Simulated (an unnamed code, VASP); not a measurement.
# One calculation of H2Os, two programs

```
H Os
1.0
     2.39932    0.00000    0.00000
     0.00000    2.39932    0.00000
     0.00000    0.00000    4.95040
H Os
2 1
Cartesian
  1.1997 1.1997 1.4604
  1.1997 1.1997 3.4900
  0.0000 0.0000 0.0000
```

Change from the starting cell: species swapped into the Ga2Cu type (P4/mmm, No. 123).

Alike in both runs: task relaxation of cell and atoms; functional PBE; k mesh 8 × 8 × 4; occupations gaussian, width 0.1 eV; no spin polarisation.

|  | VASP | unnamed code |
| --- | --- | --- |
| version | VASP 6.6.1 | unnamed code |
| potentials or method | VASP PAW PBE potentials, release 64 (H, Os_sv_GW), cutoff 560 eV | scalar-relativistic, plane waves, PAW |
| valence electrons in the cell | 18 | 18 |

The unnamed code gave:

```
gap on the k mesh at the Fermi level, each at its own relaxed structure (eV)  : none
relaxed volume (Å³/atom)                                                      : 10.11
relaxed length of the cell vector where the two differ most in proportion (Å) : 4.594
```

Q: Estimate VASP's values.

A: gap on the k mesh at the Fermi level, each at its own relaxed structure (eV): none; relaxed volume (Å³/atom): 7.15; relaxed length of the cell vector where the two differ most in proportion (Å): 2.959.

A gap of «none» marks a metal or a gap that the smearing closes. One of these differences is far larger than is usual between the two programs; its cause wasn't traced.

Spin-orbit coupling is off throughout. Noted on VASP's run: the volume moved by over 15 %.

How long it took:

- unnamed code: 6.6 s of wall time on 1 thread of an Arm Neoverse V2, started by `dft run input.yaml --threads 1 --pin off --max-ram 2560MiB --backend cpu --events-out ev --progress --plain --runs-dir out`.

Each run was timed once on a host shared with other jobs, which can slow it. The unnamed code's time covers its whole relaxation, of 6 steps. The unnamed code was a development build.
